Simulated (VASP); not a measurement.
# DyBe in VASP: further runs

DyBe is run at these levels: PBE; tasks: single point, relaxation of cell and atoms.

Program: VASP 6.6.1. These are calculated values, not measurements. Logs are shortened: lines on timing, memory, paths and dates and some standing lists are left out, and cuts for length are marked.

**1. The cell of the first run**

The typed cell holds 4 atoms: a = 4.874 Å, b = 4.874 Å, c = 4.159 Å, α = 90.00°, β = 90.00°, γ = 120.06°.

**2. Single point, PBE (21.38 Å³/atom)**

INCAR reads:

```
SYSTEM = DyBe
PREC = Accurate
ENCUT = 600
EDIFF = 1E-6
ISMEAR = 0
SIGMA = 0.1
LREAL = .FALSE.
LASPH = .TRUE.
NELM = 200
ALGO = Normal
ISIF = 2
LWAVE = .FALSE.
LCHARG = .FALSE.
GGA = PE
NBANDS = 19
GGA_COMPAT = .FALSE.
LMAXMIX = 6
```

KPOINTS reads:

```
regular mesh
0
G
  10 10 10
  0 0 0
```

POSCAR reads:

```
DyBe
1.0
    2.4348666966     -4.2221579664      0.0000000000
    2.4348666966      4.2221579664      0.0000000000
    0.0000000000      0.0000000000      4.1585737194
Dy Be
2 2
Direct
    0.1665949973      0.8334050027      0.7500000000
    0.8334050027      0.1665949973      0.2500000000
    0.4997410498      0.5002589502      0.7500000000
    0.5002589502      0.4997410498      0.2500000000
```

Potentials or basis: VASP PAW PBE potentials, release 64 (Dy_3, Be), 4f in core.

Command:

```console
$ cat potpaw_PBE.64/Dy_3/POTCAR potpaw_PBE.64/Be/POTCAR > POTCAR
$ mpirun -np 1 vasp_std > vasp.out
```

OUTCAR:

```text
SYSTEM = DyBe
   PREC = Accurate
   ENCUT = 600
   EDIFF = 1E-6
   ISMEAR = 0
   LREAL = .FALSE.
   LASPH = .TRUE.
   NELM = 200
   ISIF = 2
   GGA = PE

 ion  position               nearest neighbor table
   1  0.167  0.833  0.750-   3 2.81   3 2.81   3 2.81   2 3.50   2 3.50   2 3.50   2 3.50   2 3.50
                             2 3.50
   2  0.833  0.167  0.250-   4 2.81   4 2.81   4 2.81   1 3.50   1 3.50   1 3.50   1 3.50   1 3.50
                             1 3.50
   3  0.500  0.500  0.750-   4 2.08   4 2.08   1 2.81   1 2.81   1 2.81
   4  0.500  0.500  0.250-   3 2.08   3 2.08   2 2.81   2 2.81   2 2.81

  LATTYP: Found a base centered orthorhombic cell.
 ALAT       =     4.8697333932
 B/A-ratio  =     1.7340407063
 C/A-ratio  =     0.8539633248

  Lattice vectors:

 A1 = (   2.4348666966,  -4.2221579664,   0.0000000000)
 A2 = (   2.4348666966,   4.2221579664,   0.0000000000)
 A3 = (   0.0000000000,   0.0000000000,   4.1585737194)

Analysis of symmetry for initial positions (statically):
=====================================================================
 Subroutine PRICEL returns:
 Original cell was already a primitive cell.

 Routine SETGRP: Setting up the symmetry group for a
 base centered orthorhombic supercell.

 Subroutine GETGRP returns: Found  8 space group operations
 (whereof  4 operations were pure point group operations)
 out of a pool of  8 trial point group operations.

The static configuration has the point symmetry C_2h.
 The point group associated with its full space group is D_2h.

Analysis of symmetry for dynamics (positions and initial velocities):
=====================================================================
 Subroutine PRICEL returns:
 Original cell was already a primitive cell.

 Routine SETGRP: Setting up the symmetry group for a
 base centered orthorhombic supercell.

 Subroutine GETGRP returns: Found  8 space group operations
 (whereof  4 operations were pure point group operations)
 out of a pool of  8 trial point group operations.

The dynamic configuration has the point symmetry C_2h.
 The point group associated with its full space group is D_2h.

 Subroutine INISYM returns: Found  8 space group operations
 (whereof  4 operations are pure point group operations),
 and found     1 'primitive' translations

----------------------------------------------------------------------------------------

                                     Primitive cell

  volume of cell :      85.5035

  direct lattice vectors                    reciprocal lattice vectors
     2.434866697 -4.222157966  0.000000000     0.205350051 -0.118422855  0.000000000
     2.434866697  4.222157966  0.000000000     0.205350051  0.118422855  0.000000000
     0.000000000  0.000000000  4.158573719     0.000000000  0.000000000  0.240467061

  length of vectors
     4.873930008  4.873930008  4.158573719     0.237049817  0.237049817  0.240467061

  position of ions in fractional coordinates (direct lattice)
     0.166594997  0.833405003  0.750000000
     0.833405003  0.166594997  0.250000000
     0.499741050  0.500258950  0.750000000
     0.500258950  0.499741050  0.250000000

  ion indices of the primitive-cell ions
   primitive index   ion index
                 1           1
                 2           2
                 3           3
                 4           4

----------------------------------------------------------------------------------------

 KPOINTS: regular mesh

Automatic generation of k-mesh.
 Grid dimensions read from file:
 generate k-points for:   10   10   10

 Generating k-lattice:

  Cartesian coordinates                     Fractional coordinates (reciprocal lattice)
     0.020535005 -0.011842285  0.000000000     0.100000000  0.000000000  0.000000000
     0.020535005  0.011842285  0.000000000     0.000000000  0.100000000  0.000000000
     0.000000000  0.000000000  0.024046706     0.000000000  0.000000000  0.100000000

  Length of vectors
     0.023704982  0.023704982  0.024046706

  Shift w.r.t. Gamma in fractional coordinates (k-lattice)
     0.000000000  0.000000000  0.000000000

 Subroutine IBZKPT returns following result:
 ===========================================

 Found    186 irreducible k-points:

 Following reciprocal coordinates:
            Coordinates               Weight
  0.000000  0.000000  0.000000      1.000000
  0.100000  0.000000  0.000000      4.000000
  0.200000  0.000000  0.000000      4.000000
  0.300000 -0.000000  0.000000      4.000000
  0.400000  0.000000  0.000000      4.000000
  0.500000  0.000000  0.000000      2.000000
[... 16 lines left out ...]
  0.300000  0.300000  0.000000      2.000000
  0.400000  0.300000  0.000000      4.000000
 [... further k-points ...]
   k-points           NKPTS =    186   k-points in BZ     NKDIM =    186   number of bands    NBANDS=     19
   number of dos      NEDOS =    301   number of ions     NIONS =      4
   total plane-waves  NPLWV =  57600
   dimension x,y,z NGX =    40 NGY =   40 NGZ =   36
   dimension x,y,z NGXF=    80 NGYF=   80 NGZF=   72
   ions per type =               2   2
   NGX,Y,Z   is equivalent  to a cutoff of  13.64, 13.64, 14.39 a.u.
   NGXF,Y,Z  is equivalent  to a cutoff of  27.29, 27.29, 28.78 a.u.
 SYSTEM =  DyBe
   PREC   = accura    normal or accurate (medium, high low for compatibility)
   ISTART =      0    job   : 0-new  1-cont  2-samecut
   ICHARG =      2    charge: 1-file 2-atom 10-const
   ISPIN  =      1    spin polarized calculation?
   LNONCOLLINEAR =      F non collinear calculations
   LSORBIT =      F    spin-orbit coupling
   LASPH  =      T    aspherical Exc in radial PAW
   ENCUT  =  600.0 eV  44.10 Ry    6.64 a.u.   9.73  9.73  8.31*2*pi/ulx,y,z
   NELM   =    200;   NELMIN=  2; NELMDL= -5     # of ELM steps
   EDIFF  = 0.1E-05   stopping-criterion for ELM
   LREAL  =      F    real-space projection
   EDIFFG = 0.1E-04   stopping-criterion for IOM
   NSW    =      0    number of steps for IOM
   IBRION =     -1    ionic relax: 0-MD 1-quasi-New 2-CG
   NFREE  =      0    steps in history (QN), initial steepest desc. (CG)
   ISIF   =      2    stress and relaxation
   ISYM   =      2    0-nonsym 1-usesym 2-fastsym
   POTIM  = 0.5000    time-step for ionic-motion
   TEBEG  =    0.0;   TEEND  =   0.0 temperature during run
   PSTRESS=    0.0 pullay stress
   NELECT =      22.0000    total number of electrons
   NUPDOWN=      -1.0000    fix difference up-down
   EMIN   =  10.00;   EMAX   =-10.00  energy-range for DOS
   EFERMI =   0.00;   METHOD = LEGACY
   ISMEAR =     0;   SIGMA  =   0.10  broadening in eV -4-tet -1-fermi 0-gaus
   EFERMI_NEDOS =   21; number of points for ismear=-14 and -15
   IALGO  =     38    algorithm
   IMIX   =      4    mixing-type and parameters
     AMIX     =   0.40;   BMIX     =  1.00
     AMIX_MAG =   1.60;   BMIX_MAG =  1.00
  volume/ion in A,a.u.               =      21.38       144.25
  Fermi-wavevector in a.u.,A,eV,Ry     =   1.041248  1.967674 14.751414  1.084198
  Thomas-Fermi vector in A             =   2.175861
   LORBIT       =      0    0 simple, 1 ext, 2 COOP (PROOUT), +10 PAW based schemes
   GGA     = PE    functional components
   LHFCALC =     F    Hartree Fock is set to
   AEXX    =    0.0000 exact exchange contribution
   IVDW    =     0    specifies the selected vdW correction
   LEPSILON=     F    determine dielectric tensor
   LRPA    =     F    only Hartree local field effects (RPA)
 non-spin polarized calculation
 Gauss-broadening in eV      SIGMA  =   0.10
  energy-cutoff  :      600.00
  volume of cell :       85.50
 maximum number of plane-waves:      2896
   NGX = 19   NGY = 19   NGZ = 17

 number of electron      21.9999999 magnetization

 Free energy of the ion-electron system (eV)
  ---------------------------------------------------
  ext. energy  EPLUGINS =         0.00000000
  ---------------------------------------------------
  free energy    TOTEN  =       -16.43533566 eV

  energy without entropy =      -16.42359461  energy(sigma->0) =      -16.42946514

 E-fermi :   3.0329     XC(G=0):  -9.7431

 val. band max:        3.0319146283   @ k =   0.3000   0.3000   0.2000
 cond. band min:       3.0348562348   @ k =   0.4000   0.3000   0.2000
 fundamental gap:      0.0029416065
 Fermi energy:         3.0328784622

 k-point     1 :       0.0000    0.0000    0.0000
  band No.  band energies     occupation
      1     -20.3468      2.00000
      2     -20.3462      2.00000
      3     -20.3376      2.00000
      4     -20.0587      2.00000
      5     -20.0585      2.00000
      6     -20.0066      2.00000
[... 11 lines left out ...]
     18       7.2517      0.00000
     19       9.0499      0.00000

 k-point     2 :       0.1000    0.0000    0.0000
  band No.  band energies     occupation
      1     -20.3522      2.00000
      2     -20.3443      2.00000
      3     -20.3304      2.00000
      4     -20.0647      2.00000
      5     -20.0538      2.00000
      6     -20.0138      2.00000
[... 11 lines left out ...]
     18       7.5386      0.00000
     19       8.7762      0.00000

 k-point     3 :       0.2000    0.0000    0.0000
  band No.  band energies     occupation
      1     -20.3661      2.00000
      2     -20.3388      2.00000
      3     -20.3099      2.00000
      4     -20.0812      2.00000
      5     -20.0422      2.00000
      6     -20.0345      2.00000
[... 11 lines left out ...]
     18       7.9626      0.00000
     19       8.1588      0.00000

 k-point     4 :       0.3000   -0.0000    0.0000
  band No.  band energies     occupation
      1     -20.3820      2.00000
      2     -20.3310      2.00000
      3     -20.2793      2.00000
      4     -20.1025      2.00000
      5     -20.0655      2.00000
      6     -20.0291      2.00000
[... 407 lines left out ...]
     18       7.9470      0.00000
     19       8.0924      0.00000

 k-point    23 :       0.3000    0.3000    0.0000
  band No.  band energies     occupation
      1     -20.4289      2.00000
      2     -20.2450      2.00000
      3     -20.1935      2.00000
      4     -20.1934      2.00000
      5     -20.1517      2.00000
      6     -20.0009      2.00000
[... 11 lines left out ...]
     18       6.4998      0.00000
     19       6.5583      0.00000

 k-point    24 :       0.4000    0.3000    0.0000
  band No.  band energies     occupation
      1     -20.4288      2.00000
      2     -20.2446      2.00000
      3     -20.1938      2.00000
      4     -20.1936      2.00000
      5     -20.1515      2.00000
      6     -20.0009      2.00000
[... 11 lines left out ...]
     18       6.4993      0.00000
     19       6.5553      0.00000

 [... further k-points ...]
[... 5 lines left out ...]
  --------------------------------------------------------------------------------------
  -------------------------------------------------------------------------------------
  Total       -2.5391613     -2.5448597     -2.5766172      0.0000000      0.0000000      0.0000000
  in kB      -47.5791640    -47.6859418    -48.2810179      0.0000000      0.0000000      0.0000000
  external PRESSURE =     -47.8487079 kB  Pullay stress =       0.0000000 kB

 VOLUME and BASIS-vectors are now :
 -----------------------------------------------------------------------------
  energy-cutoff  :      600.00
  volume of cell :       85.50
      direct lattice vectors                 reciprocal lattice vectors
     2.434866697 -4.222157966  0.000000000     0.205350051 -0.118422855  0.000000000
     2.434866697  4.222157966  0.000000000     0.205350051  0.118422855  0.000000000
     0.000000000  0.000000000  4.158573719     0.000000000  0.000000000  0.240467061

 POSITION                                       TOTAL-FORCE (eV/Angst)
 -----------------------------------------------------------------------------------
      2.43487      2.81538      3.11893         0.000000      0.002316      0.000000
      2.43487     -2.81538      1.03964         0.000000     -0.002316     -0.000000
      2.43487      0.00219      3.11893         0.000000     -0.000577      0.000000
      2.43487     -0.00219      1.03964         0.000000      0.000577      0.000000
 -----------------------------------------------------------------------------------
    total drift:                                0.000000     -0.000000      0.000000

  FREE ENERGIE OF THE ION-ELECTRON SYSTEM (eV)
  ---------------------------------------------------
  free  energy   TOTEN  =       -16.4353356648 eV

  energy  without entropy=      -16.4235946091  energy(sigma->0) =      -16.42946514
```

It took 3 min on 1 thread of AMD EPYC 9R45 (Zen 5), shared host; peak memory 0.45 GiB.

Results:

| Property | Result |
| --- | --- |
| Free energy | -16.4353 eV |
| Pressure | -4.8 GPa |
| Band gap on the k mesh | zero (bands 11 and 12 overlap by 1.52 eV) |

Forces on the atoms (eV/Å):
```
Dy   0.000  0.002  0.000
Dy   0.000 -0.002  0.000
Be   0.000 -0.001  0.000
Be   0.000  0.001  0.000
```

Caveat: the cell stands under tension; spin-orbit coupling is left out, which moves the levels of the heavy elements; the 4f electrons are frozen in the core, so they carry no moment and show no levels.

**3. Single point, PBE**

INCAR reads:

```
PREC = Accurate ; ENCUT = 600
EDIFF = 1E-6 ; ISMEAR = 0
SIGMA = 0.2 ; LREAL = F
LASPH = T ; NELM = 200
ALGO = Normal ; ISIF = 2
LWAVE = F ; LCHARG = F
GGA = PE ; NBANDS = 32
GGA_COMPAT = F ; LMAXMIX = 6
```

KPOINTS reads:

```
regular mesh
0
Gamma
  6 6 4
```

POSCAR reads:

```
DyBe
1.0
    0.0000000000      0.0000000000     -4.0321413269
   -2.3578117784     -4.0880529117      0.0000000000
   -7.0734353352      4.0880529117      0.0000000000
Dy Be
4 4
Direct
    0.2500000000      0.2498225584      0.9167258139
    0.2500000000      0.7498225584      0.4167258139
    0.7500000000      0.2501774416      0.5832741861
    0.7500000000      0.7501774416      0.0832741861
    0.2500000000      0.7495463750      0.7501512083
    0.2500000000      0.2495463750      0.2501512083
    0.7500000000      0.7504536250      0.7498487917
    0.7500000000      0.2504536250      0.2498487917
```

Potentials or basis: VASP PAW PBE potentials, release 64 (Dy_3, Be), 4f in core.

Command:

```console
$ cat potpaw_PBE.64/Dy_3/POTCAR potpaw_PBE.64/Be/POTCAR > POTCAR
$ mpirun -np 1 vasp_std > vasp.out
```

Run time: 2.8 min. Hardware: 1 thread of AMD EPYC 9R45 (Zen 5), shared host; peak memory 0.43 GiB.

Results (log left out):

| Quantity | Value |
| --- | --- |
| Free energy | -33.1275 eV |
| Pressure | 0.4 GPa |
| Largest force | 0.004 eV/Å |
| Band gap on the k mesh | zero (bands 22 and 23 overlap by 0.94 eV) |

Forces on the atoms (eV/Å):
```
Dy  -0.004  0.001  0.000
Dy  -0.004  0.001  0.000
Dy   0.004 -0.001  0.000
Dy   0.004 -0.001  0.000
Be  -0.002  0.000  0.000
Be  -0.002  0.000  0.000
Be   0.002  0.000  0.000
Be   0.002  0.000  0.000
```

Stress tensor (GPa, compression positive):
```
 0.36 -0.01  0.00
-0.01  0.34  0.00
 0.00  0.00  0.54
```

Levels at points of the mesh, in eV from the Fermi level:
| k point | band 19 | band 20 | band 21 | band 22 | band 23 | band 24 | band 25 | band 26 |
| --- | --- | --- | --- | --- | --- | --- | --- | --- |
| (0.00, 0.00, 0.00) | -1.28 | -1.13 | -0.48 | -0.19 | 1.19 | 1.34 | 1.53 | 1.66 |
| (0.50, 0.00, 0.00) | -1.11 | -1.11 | -0.88 | -0.88 | 0.23 | 0.23 | 1.57 | 1.57 |
| (0.00, 0.50, 0.00) | -1.23 | -1.23 | -0.57 | -0.57 | 1.22 | 1.22 | 1.94 | 1.94 |
| (0.50, 0.50, 0.00) | -1.31 | -1.31 | 0.17 | 0.17 | 0.17 | 0.17 | 1.78 | 1.78 |
| (0.00, 0.00, 0.50) | -1.17 | -1.17 | -0.67 | -0.67 | 1.40 | 1.40 | 1.51 | 1.51 |
| (0.50, 0.00, 0.50) | -0.92 | -0.92 | -0.61 | -0.61 | -0.61 | -0.61 | 2.30 | 2.30 |
| (0.00, 0.50, 0.50) | -1.13 | -1.13 | -0.48 | -0.48 | 1.19 | 1.20 | 1.52 | 1.53 |
| (0.50, 0.50, 0.50) | -0.88 | -0.88 | 0.23 | 0.23 | 0.23 | 0.23 | 1.57 | 1.57 |

Caveat: spin-orbit coupling is left out, which moves the levels of the heavy elements; the 4f electrons are frozen in the core, so they carry no moment and show no levels. Spin polarisation is off, so any magnetic state and its effect on volume and gap are missing.

**4. Relaxation of cell and atoms, PBE**

This run uses another cell than the first one, of 19.71 Å³/atom.

INCAR reads:

```
  PREC = Accurate
  ENCUT = 600
  EDIFF = 1E-7
  ISMEAR = 0
  SIGMA = 0.1
  LREAL = F
  LASPH = T
  NELM = 200
  ALGO = Normal
  ISIF = 3
  LWAVE = F
  LCHARG = F
  GGA = PE
  IBRION = 2
  NSW = 100
  EDIFFG = -0.01
  GGA_COMPAT = F
  NELMIN = 4
  LMAXMIX = 6
```

KPOINTS reads:

```
regular mesh
0
Gamma
  12 12 10
```

POSCAR reads:

```
DyBe
1.0
    4.7596091304      0.0000000000      0.0000000000
   -2.3798045652      4.1219424190      0.0000000000
    0.0000000000      0.0000000000      4.0183787525
Dy Be
2 2
Direct
    0.3333333333      0.6666666667      0.2500000000
    0.6666666667      0.3333333333      0.7500000000
    0.0000000000      0.0000000000      0.0000000000
    0.0000000000      0.0000000000      0.5000000000
```

Command:

```console
$ cat potpaw_PBE.64/Dy_3/POTCAR potpaw_PBE.64/Be/POTCAR > POTCAR
$ mpirun -np 1 vasp_std > vasp.out
```

It took 1.8 min on 1 thread of AMD EPYC 9R45 (Zen 5), shared host; peak memory 0.31 GiB.

Results (log left out):

```
Free energy                           : -16.3603 eV
Relaxed volume                        : 19.92 Å³/atom
Relaxed cell                          : a = 4.776 Å, b = 4.776 Å, c = 4.034 Å, α = 90.00°, β = 90.00°, γ = 120.00°
Space group after relaxing (to 0.1 Å) : P6_3/mmc (No. 194)
Energy gained by relaxing             : 0.4 meV/atom
Ionic steps                           : 2
Pressure after relaxing               : 0.0 GPa
Band gap on the k mesh                : zero (bands 11 and 12 overlap by 2.41 eV)
```

The path:
```csv
step,energy change (eV),largest force (eV/Å),pressure (GPa),volume (Å³)
1,0.0000,0.0000,0.61,78.84
2,-0.0015,0.0000,-0.04,79.70
```

Final structure:
```
Dy Be
1.0
     4.77639    0.00000    0.00000
    -2.38819    4.13647    0.00000
     0.00000    0.00000    4.03388
Dy Be
2 2
Direct
  0.33333 0.66667 0.25000
  0.66667 0.33333 0.75000
  0.00000 0.00000 0.00000
  0.00000 0.00000 0.50000
```

Levels at points of the mesh, in eV from the Fermi level:
```
           k point  band 7  band 8  band 9  band 10  band 11  band 12  band 13  band 14  band 15
(0.00, 0.00, 0.00)   -6.47   -2.12   -1.69    -1.69     1.15     1.83     1.83     1.88     1.94
(0.50, 0.00, 0.00)   -4.74   -3.57   -1.24    -0.55    -0.39     0.78     0.78     1.83     2.20
(0.00, 0.00, 0.50)   -4.31   -4.31   -1.11    -1.11    -1.11    -1.11     3.88     3.88     3.89
(0.50, 0.00, 0.50)   -3.71   -3.71   -0.94    -0.94    -0.01    -0.01     1.42     1.42     2.17
```

Caveat: spin-orbit coupling is left out, which moves the levels of the heavy elements; the 4f electrons are frozen in the core, so they carry no moment and show no levels. Spin polarisation is off, so any magnetic state and its effect on volume and gap are missing.

**5. The runs side by side**

```tsv
task	cell	k mesh	smearing	gap on the mesh (eV)	pressure (GPa)
single point	a = 4.874, b = 4.874, c = 4.159 Å, angles 90.0, 90.0, 120.1°, 4 atoms, atomic positions A	10 × 10 × 10	gaussian 0.1 eV	none	-4.8
single point	a = 4.032, b = 4.719, c = 8.170 Å, angles 90.1, 90.0, 90.0°, 8 atoms, atomic positions B	6 × 6 × 4	gaussian 0.2 eV	none	0.4
relaxation of cell and atoms	relaxed from a = 4.760, b = 4.760, c = 4.018 Å, angles 90.0, 90.0, 120.0°, 4 atoms, atomic positions C	12 × 12 × 10	gaussian 0.1 eV	none	0.0
```

Alike in all rows: level PBE; potentials or basis VASP PAW PBE potentials, release 64 (Dy_3, Be), 4f in core; no spin polarisation; cutoff (eV) 600.

Caveats: spin-orbit coupling is left out, which moves the levels of the heavy elements; the 4f electrons are frozen in the core, so they carry no moment and show no levels; the cell stands under tension (at least some runs).

Total energies depend on the potentials used, so only differences within one code and one set of settings carry meaning.

The gap in the log of VASP goes by the Fermi energy; the results here count the filled bands.